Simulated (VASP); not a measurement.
# MgSe (Fm-3m) in VASP: notebook

The runs below take MgSe through single point, with PBE.

Everything below comes from runs of VASP 6.6.1. Logs are shortened: lines on timing, memory, paths and dates and some standing lists are left out, and cuts for length are marked.

## Step 1: The cell of the first run

The structure is cubic, space group Fm-3m (No. 225). The conventional cell has a = 5.164 Å, b = 5.164 Å, c = 5.164 Å, α = 90.00°, β = 90.00°, γ = 90.00°. Mg (site symmetry m-3m) has 6 Se at 2.58 Å within 3.4 Å. Within 3.4 Å of Se (site symmetry m-3m) lie 6 Mg at 2.58 Å.

## Step 2: Single point, PBE (strain -5.6%)

INCAR

```
ALGO = Normal
EDIFF = 1E-6
ENCUT = 600
GGA = PE
GGA_COMPAT = F
ISIF = 2
ISMEAR = 0
LASPH = T
LCHARG = F
LREAL = F
LWAVE = F
NBANDS = 11
NELM = 120
PREC = Accurate
SIGMA = 0.01
```

KPOINTS

```
k-points
0
Gamma
  4 4 4
```

POSCAR

```
MgSe
1.0
    0.0000000000      2.5819496659      2.5819496659
    2.5819496659      0.0000000000      2.5819496659
    2.5819496659      2.5819496659      0.0000000000
Mg Se
1 1
Direct
    0.0000000000      0.0000000000      0.0000000000
    0.5000000000      0.5000000000      0.5000000000
```

Potentials or basis: VASP PAW PBE potentials, release 64 (Mg, Se).

On the command line:

```
$ cat potpaw_PBE.64/Mg/POTCAR potpaw_PBE.64/Se/POTCAR > POTCAR
$ mpirun -np 1 vasp_std > vasp.out
```

OUTCAR:

```text
EDIFF = 1E-6
   ENCUT = 600
   GGA = PE
   ISIF = 2
   ISMEAR = 0
   LASPH = T
   LREAL = F
   NELM = 120
   PREC = Accurate

 ion  position               nearest neighbor table
   1  0.000  0.000  0.000-   2 2.58   2 2.58   2 2.58   2 2.58   2 2.58   2 2.58
   2  0.500  0.500  0.500-   1 2.58   1 2.58   1 2.58   1 2.58   1 2.58   1 2.58

  LATTYP: Found a face centered cubic cell.
 ALAT       =     5.1638993318

  Lattice vectors:

 A1 = (   0.0000000000,   2.5819496659,   2.5819496659)
 A2 = (   2.5819496659,   0.0000000000,   2.5819496659)
 A3 = (   2.5819496659,   2.5819496659,   0.0000000000)

Analysis of symmetry for initial positions (statically):
=====================================================================
 Subroutine PRICEL returns:
 Original cell was already a primitive cell.

 Routine SETGRP: Setting up the symmetry group for a
 face centered cubic supercell.

 Subroutine GETGRP returns: Found 48 space group operations
 (whereof 48 operations were pure point group operations)
 out of a pool of 48 trial point group operations.

The static configuration has the point symmetry O_h .

Analysis of symmetry for dynamics (positions and initial velocities):
=====================================================================
 Subroutine PRICEL returns:
 Original cell was already a primitive cell.

 Routine SETGRP: Setting up the symmetry group for a
 face centered cubic supercell.

 Subroutine GETGRP returns: Found 48 space group operations
 (whereof 48 operations were pure point group operations)
 out of a pool of 48 trial point group operations.

The dynamic configuration has the point symmetry O_h .

 Subroutine INISYM returns: Found 48 space group operations
 (whereof 48 operations are pure point group operations),
 and found     1 'primitive' translations

----------------------------------------------------------------------------------------

                                     Primitive cell

  volume of cell :      34.4249

  direct lattice vectors                    reciprocal lattice vectors
     0.000000000  2.581949666  2.581949666    -0.193652110  0.193652110  0.193652110
     2.581949666  0.000000000  2.581949666     0.193652110 -0.193652110  0.193652110
     2.581949666  2.581949666  0.000000000     0.193652110  0.193652110 -0.193652110

  length of vectors
     3.651428235  3.651428235  3.651428235     0.335415293  0.335415293  0.335415293

  position of ions in fractional coordinates (direct lattice)
     0.000000000  0.000000000  0.000000000
     0.500000000  0.500000000  0.500000000

  ion indices of the primitive-cell ions
   primitive index   ion index
                 1           1
                 2           2

----------------------------------------------------------------------------------------

 KPOINTS: k-points

Automatic generation of k-mesh.
 Grid dimensions read from file:
 generate k-points for:    4    4    4

 Generating k-lattice:

  Cartesian coordinates                     Fractional coordinates (reciprocal lattice)
    -0.048413027  0.048413027  0.048413027     0.250000000  0.000000000  0.000000000
     0.048413027 -0.048413027  0.048413027     0.000000000  0.250000000  0.000000000
     0.048413027  0.048413027 -0.048413027     0.000000000  0.000000000  0.250000000

  Length of vectors
     0.083853823  0.083853823  0.083853823

  Shift w.r.t. Gamma in fractional coordinates (k-lattice)
     0.000000000  0.000000000  0.000000000

 Subroutine IBZKPT returns following result:
 ===========================================

 Found      8 irreducible k-points:

 Following reciprocal coordinates:
            Coordinates               Weight
  0.000000  0.000000  0.000000      1.000000
  0.250000  0.000000  0.000000      8.000000
  0.500000  0.000000  0.000000      4.000000
  0.250000  0.250000  0.000000      6.000000
  0.500000  0.250000  0.000000     24.000000
 -0.250000  0.250000  0.000000     12.000000
  0.500000  0.500000  0.000000      3.000000
 -0.250000  0.500000  0.250000      6.000000
   k-points           NKPTS =      8   k-points in BZ     NKDIM =      8   number of bands    NBANDS=     11
   number of dos      NEDOS =    301   number of ions     NIONS =      2
   total plane-waves  NPLWV =  27000
   dimension x,y,z NGX =    30 NGY =   30 NGZ =   30
   dimension x,y,z NGXF=    60 NGYF=   60 NGZF=   60
   ions per type =               1   1
   NGX,Y,Z   is equivalent  to a cutoff of  13.66, 13.66, 13.66 a.u.
   NGXF,Y,Z  is equivalent  to a cutoff of  27.32, 27.32, 27.32 a.u.
 SYSTEM =  unknown system
   PREC   = accura    normal or accurate (medium, high low for compatibility)
   ISTART =      0    job   : 0-new  1-cont  2-samecut
   ICHARG =      2    charge: 1-file 2-atom 10-const
   ISPIN  =      1    spin polarized calculation?
   LNONCOLLINEAR =      F non collinear calculations
   LSORBIT =      F    spin-orbit coupling
   LASPH  =      T    aspherical Exc in radial PAW
   ENCUT  =  600.0 eV  44.10 Ry    6.64 a.u.   7.29  7.29  7.29*2*pi/ulx,y,z
   NELM   =    120;   NELMIN=  2; NELMDL= -5     # of ELM steps
   EDIFF  = 0.1E-05   stopping-criterion for ELM
   LREAL  =      F    real-space projection
   EDIFFG = 0.1E-04   stopping-criterion for IOM
   NSW    =      0    number of steps for IOM
   IBRION =     -1    ionic relax: 0-MD 1-quasi-New 2-CG
   NFREE  =      0    steps in history (QN), initial steepest desc. (CG)
   ISIF   =      2    stress and relaxation
   ISYM   =      2    0-nonsym 1-usesym 2-fastsym
   POTIM  = 0.5000    time-step for ionic-motion
   TEBEG  =    0.0;   TEEND  =   0.0 temperature during run
   PSTRESS=    0.0 pullay stress
   NELECT =       8.0000    total number of electrons
   NUPDOWN=      -1.0000    fix difference up-down
   EMIN   =  10.00;   EMAX   =-10.00  energy-range for DOS
   EFERMI =   0.00;   METHOD = LEGACY
   ISMEAR =     0;   SIGMA  =   0.01  broadening in eV -4-tet -1-fermi 0-gaus
   EFERMI_NEDOS =   21; number of points for ismear=-14 and -15
   IALGO  =     38    algorithm
   IMIX   =      4    mixing-type and parameters
     AMIX     =   0.40;   BMIX     =  1.00
     AMIX_MAG =   1.60;   BMIX_MAG =  1.00
  volume/ion in A,a.u.               =      17.21       116.16
  Fermi-wavevector in a.u.,A,eV,Ry     =   1.006500  1.902009 13.783273  1.013042
  Thomas-Fermi vector in A             =   2.139246
   LORBIT       =      0    0 simple, 1 ext, 2 COOP (PROOUT), +10 PAW based schemes
   GGA     = PE    functional components
   LHFCALC =     F    Hartree Fock is set to
   AEXX    =    0.0000 exact exchange contribution
   IVDW    =     0    specifies the selected vdW correction
   LEPSILON=     F    determine dielectric tensor
   LRPA    =     F    only Hartree local field effects (RPA)
 non-spin polarized calculation
 Gauss-broadening in eV      SIGMA  =   0.01
  energy-cutoff  :      600.00
  volume of cell :       34.42
 maximum number of plane-waves:      1174
 NGX is ok and might be reduce to    30

 number of electron       8.0000001 magnetization

 Free energy of the ion-electron system (eV)
  ---------------------------------------------------
  ext. energy  EPLUGINS =         0.00000000
  ---------------------------------------------------
  free energy    TOTEN  =        -7.06322449 eV

  energy without entropy =       -7.06322449  energy(sigma->0) =       -7.06322449

 E-fermi :   4.8758     XC(G=0): -10.1532

 val. band max:        4.7736945457   @ k =   0.0000   0.0000   0.0000
 cond. band min:       6.8084582825   @ k =   0.5000   0.5000   0.0000
 fundamental gap:      2.0347637368
 Fermi energy:         4.8758218511

 k-point     1 :       0.0000    0.0000    0.0000
  band No.  band energies     occupation
      1      -9.1978      2.00000
      2       4.7737      2.00000
      3       4.7737      2.00000
      4       4.7737      2.00000
      5       8.5930      0.00000
      6      12.0450      0.00000
      7      12.0450      0.00000
      8      12.0450      0.00000
      9      14.9866      0.00000
     10      14.9866      0.00000
     11      15.8643      0.00000

 k-point     2 :       0.2500    0.0000    0.0000
  band No.  band energies     occupation
      1      -8.5449      2.00000
      2       1.2727      2.00000
      3       4.3241      2.00000
      4       4.3241      2.00000
      5       9.3641      0.00000
      6      12.0051      0.00000
      7      12.0051      0.00000
      8      13.5369      0.00000
      9      14.6305      0.00000
     10      14.6305      0.00000
     11      15.5747      0.00000

 k-point     3 :       0.5000    0.0000    0.0000
  band No.  band energies     occupation
      1      -7.6329      2.00000
      2      -1.1738      2.00000
      3       3.9664      2.00000
      4       3.9664      2.00000
      5       8.7677      0.00000
      6      11.0150      0.00000
      7      11.0150      0.00000
      8      14.4850      0.00000
      9      17.6092      0.00000
     10      19.4297      0.00000
     11      19.4297      0.00000

 k-point     4 :       0.2500    0.2500    0.0000
  band No.  band energies     occupation
      1      -8.3372      2.00000
      2       1.6287      2.00000
      3       3.4380      2.00000
      4       3.4380      2.00000
      5       9.3061      0.00000
      6       9.4411      0.00000
      7      13.3852      0.00000
      8      14.9811      0.00000
      9      14.9811      0.00000
     10      16.1146      0.00000
     11      19.2173      0.00000

 k-point     5 :       0.5000    0.2500    0.0000
  band No.  band energies     occupation
      1      -7.4328      2.00000
      2      -0.2632      2.00000
      3       1.8649      2.00000
      4       3.1424      2.00000
      5       8.4387      0.00000
      6      11.3291      0.00000
      7      13.5062      0.00000
      8      13.5965      0.00000
      9      17.9844      0.00000
     10      19.4289      0.00000
     11      19.6514      0.00000

 k-point     6 :      -0.2500    0.2500    0.0000
  band No.  band energies     occupation
      1      -7.7324      2.00000
      2       0.1929      2.00000
      3       1.6907      2.00000
      4       3.9050      2.00000
      5       9.7339      0.00000
      6      12.2932      0.00000
      7      12.6728      0.00000
      8      12.7896      0.00000
      9      14.7478      0.00000
     10      18.3032      0.00000
     11      19.1826      0.00000

 k-point     7 :       0.5000    0.5000    0.0000
  band No.  band energies     occupation
      1      -7.1698      2.00000
      2      -0.4762      2.00000
      3       2.5376      2.00000
      4       2.5376      2.00000
      5       6.8085      0.00000
      6       8.1535      0.00000
      7      18.0197      0.00000
      8      18.1955      0.00000
      9      18.5310      0.00000
     10      18.5310      0.00000
     11      21.6035      0.00000

 k-point     8 :      -0.2500    0.5000    0.2500
  band No.  band energies     occupation
      1      -7.1122      2.00000
      2       0.6323      2.00000
      3       0.6323      2.00000
      4       1.6683      2.00000
      5       9.9292      0.00000
      6      12.3258      0.00000
      7      12.5175      0.00000
      8      12.5175      0.00000
      9      19.4319      0.00000
     10      19.4319      0.00000
     11      20.9660      0.00000

------------------------ aborting loop because EDIFF is reached ----------------------------------------

  FORCE on cell =-STRESS in cart. coord.  units (eV):
  Direction    XX          YY          ZZ          XY          YZ          ZX
  --------------------------------------------------------------------------------------
  -------------------------------------------------------------------------------------
  Total        3.9003767      3.9003767      3.9003767      0.0000000      0.0000000     -0.0000000
  in kB      181.5280834    181.5280834    181.5280834      0.0000000      0.0000000     -0.0000000
  external PRESSURE =     181.5280834 kB  Pullay stress =       0.0000000 kB

 VOLUME and BASIS-vectors are now :
 -----------------------------------------------------------------------------
  energy-cutoff  :      600.00
  volume of cell :       34.42
      direct lattice vectors                 reciprocal lattice vectors
     0.000000000  2.581949666  2.581949666    -0.193652110  0.193652110  0.193652110
     2.581949666  0.000000000  2.581949666     0.193652110 -0.193652110  0.193652110
     2.581949666  2.581949666  0.000000000     0.193652110  0.193652110 -0.193652110

 POSITION                                       TOTAL-FORCE (eV/Angst)
 -----------------------------------------------------------------------------------
      0.00000      0.00000      0.00000         0.000000     -0.000000      0.000000
      2.58195      2.58195      2.58195        -0.000000      0.000000      0.000000
 -----------------------------------------------------------------------------------
    total drift:                               -0.000000     -0.000000      0.000000

  FREE ENERGIE OF THE ION-ELECTRON SYSTEM (eV)
  ---------------------------------------------------
  free  energy   TOTEN  =        -7.0632244875 eV

  energy  without entropy=       -7.0632244875  energy(sigma->0) =       -7.06322449
```

Run time: 13 s. Hardware: 1 thread of Intel Xeon 8259CL, shared host; peak memory 0.16 GiB.

What came out:

- Free energy: -7.0632 eV
- Pressure: 18.2 GPa
- Band gap on the k mesh: 2.03 eV (least direct gap 3.82 eV)

Caveat: the k points lie up to 0.53 Å⁻¹ apart; the cell differs from its parent crystal (strain -5.6%). A k mesh can miss the band edges.

(Part 1 of 2 ends here.)
